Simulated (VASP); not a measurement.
Input of a VASP 6.6.1 run:

File INCAR:

```
SYSTEM = CuO
PREC     = Accurate       ! precision mode
ENCUT    = 520            ! plane-wave cutoff, eV
EDIFF    = 1E-7           ! SCF threshold, eV
ISMEAR   = -1             ! smearing method
SIGMA    = 0.05           ! smearing width, eV
LREAL    = .FALSE.        ! projectors in reciprocal space
LASPH    = .TRUE.         ! aspherical terms in the spheres
NELM     = 60             ! most SCF steps
ALGO     = Normal         ! electronic algorithm
ISIF     = 2              ! what is computed and relaxed
LWAVE    = .FALSE.        ! write WAVECAR
LCHARG   = .TRUE.         ! write CHGCAR
GGA      = B5             ! functional
ALDAX    = 1.0          
AGGAX    = 1.0          
AGGAC    = 1.0          
ALDAC    = 0.0          
LELF     = .TRUE.         ! ELF
LVHAR    = .TRUE.       
NBANDS   = 16             ! bands
```

KPOINTS

```
regular mesh
0
G
  11 11 11
  0 0 0
```

File POSCAR:

```
CuO
1.0
    0.0000000000      2.1023544713      2.1023544713
    2.1023544713      0.0000000000      2.1023544713
    2.1023544713      2.1023544713      0.0000000000
Cu O
1 1
Direct
    0.0294977200      0.0281008700      0.9080259900
    0.4705022800      0.4718991300      0.5919740100
```

Potentials or basis: VASP PAW PBE potentials, release 64 (Cu, O).

Run with:

```bash
$ cat potpaw_PBE.64/Cu/POTCAR potpaw_PBE.64/O/POTCAR > POTCAR
$ mpirun -np 1 vasp_std > vasp.out
```

Problem. Predict the pressure.

Solution. 32.5 GPa.

Problem. Estimate the largest force.

Solution. 1.271 eV/Å.

Problem. What does it give for the band gap on the k mesh?

Solution. Zero (an odd number of electrons rules out a gap without spin polarisation).

Stress tensor (GPa, compression positive):
```
34.29 -5.64  4.75
-5.64 33.28  4.51
 4.75  4.51 30.04
```

Caveat: the cell stands under pressure; the PAW data sets were made with another functional, which shifts forces and pressure a little; an odd number of electrons without spin polarisation forces a metal; a magnetic or distorted state may lie lower; semilocal functionals often make such compounds metallic where correlation or magnetic order opens a gap, which also shifts bond lengths. With open d or f shells a metallic result of BLYP can be an artefact of self-interaction; +U or a hybrid may open a gap.

The BLYP single point behind this (2 atoms in its input) took 2.2 min (wall time) on one MPI rank of Intel Xeon Platinum 8375C (Ice Lake). The host was shared, so the time is rough.
